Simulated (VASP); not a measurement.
SiS2: single point with PBE

SiS2:

```
CELL_PARAMETERS angstrom
0.00000 2.94697 2.94697
2.94697 0.00000 2.94697
2.94697 2.94697 0.00000
ATOMIC_POSITIONS crystal
Si 0.00000 0.00000 0.00000
S 0.25000 0.25000 0.25000
S 0.75000 0.75000 0.75000
```

| Property | Result |
| --- | --- |
| Program | VASP 6.6.1 |
| Task | single point |
| Functional | PBE |
| Potentials or basis | VASP PAW PBE potentials, release 64 (Si, S) |
| Cutoff | 500 eV |
| k mesh | 6 × 6 × 6 |
| Occupations | fermi-dirac, width 0.02 eV |
| Spin | collinear spin, zero start |
| Starting moments | [0.0, 0.0, 0.0] μB |
| Dipole correction | no |
| Further INCAR settings | ALGO = Normal; EDIFF = 1e-06; NBANDS = 19 |

- Pressure: 0.5 GPa
- Band gap on the k mesh: zero (filled and empty bands overlap)
- Net moment: 0.00 μB per cell
- Valence electrons inside the program's atomic spheres: Si 1.40; S 3.62

Levels at points of the mesh, in eV from the Fermi level:
Spin up:
```tsv
k point	band 6	band 7	band 8	band 9	band 10	band 11
(0.00, 0.00, 0.00)	-2.36	-2.20	-2.20	-2.20	1.71	1.71
(0.50, 0.00, 0.00)	-3.42	-3.28	-3.28	1.98	4.33	4.33
(0.50, 0.50, 0.00)	-1.84	0.06	0.06	1.16	3.71	5.80
```
Spin down:
| k point | band 4 | band 5 | band 6 | band 7 | band 8 | band 9 | band 10 | band 11 | band 12 | band 13 |
| --- | --- | --- | --- | --- | --- | --- | --- | --- | --- | --- |
| (0.00, 0.00, 0.00) | -4.28 | -4.28 | -2.36 | -2.20 | -2.20 | -2.20 | 1.71 | 1.71 | 1.71 | 5.03 |
| (0.50, 0.00, 0.00) | -4.47 | -4.47 | -3.42 | -3.28 | -3.28 | 1.98 | 4.33 | 4.33 | 6.72 | 7.29 |
| (0.50, 0.50, 0.00) | -6.39 | -6.39 | -1.84 | 0.06 | 0.06 | 1.16 | 3.71 | 5.80 | 5.80 | 7.59 |

Wall time 57 s on 1 thread of Intel Xeon 8259CL (shared host), peak memory 0.19 GiB.
